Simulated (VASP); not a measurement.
Crystal: SbPt.

```
Sb Pt
1.0
     4.10788    0.00000    0.00000
    -2.05394    3.55753    0.00000
     0.00000    0.00000    5.53108
Sb Pt
2 2
Cartesian
  0.0000 2.3717 1.3828
  2.0539 1.1858 4.1483
  0.0000 0.0000 0.0000
  0.0000 0.0000 2.7655
```

Base run:

* Program: VASP 6.6.1
* Functional: r2SCAN
* Dispersion: rVV10
* Potentials or basis: VASP PAW PBE potentials, release 64 (Sb, Pt)
* Cutoff: 520 eV
* k mesh: 6 × 6 × 4
* Occupations: gaussian, width 0.05 eV
* Spin: no spin polarisation

Its results: band gap on the k mesh zero (bands 15 and 16 overlap by 4.42 eV); pressure 3.8 GPa.

**Question.** The run is repeated on the same cell with these changes: dispersion from rVV10 to none. What comes out?

**Answer.** Band gap on the k mesh zero (bands 15 and 16 overlap by 4.41 eV); pressure 5.0 GPa.

Dispersion adds attraction, which lowers the pressure at fixed volume.

Caveats: the cell stands under pressure; the PAW data sets were made with another functional, which shifts forces and pressure a little; spin-orbit coupling is left out, which moves the levels of the heavy elements.

Of two timed runs behind this (inputs of 4 atoms), the shorter took 71 s of wall time and the longer 93 s, on one MPI rank of AMD EPYC 9R45 (Zen 5). For example: r2SCAN single point, 71 s. Launch command: `mpirun -np 1 vasp_std > vasp.out`. The hosts were shared with other jobs, which can slow a run.
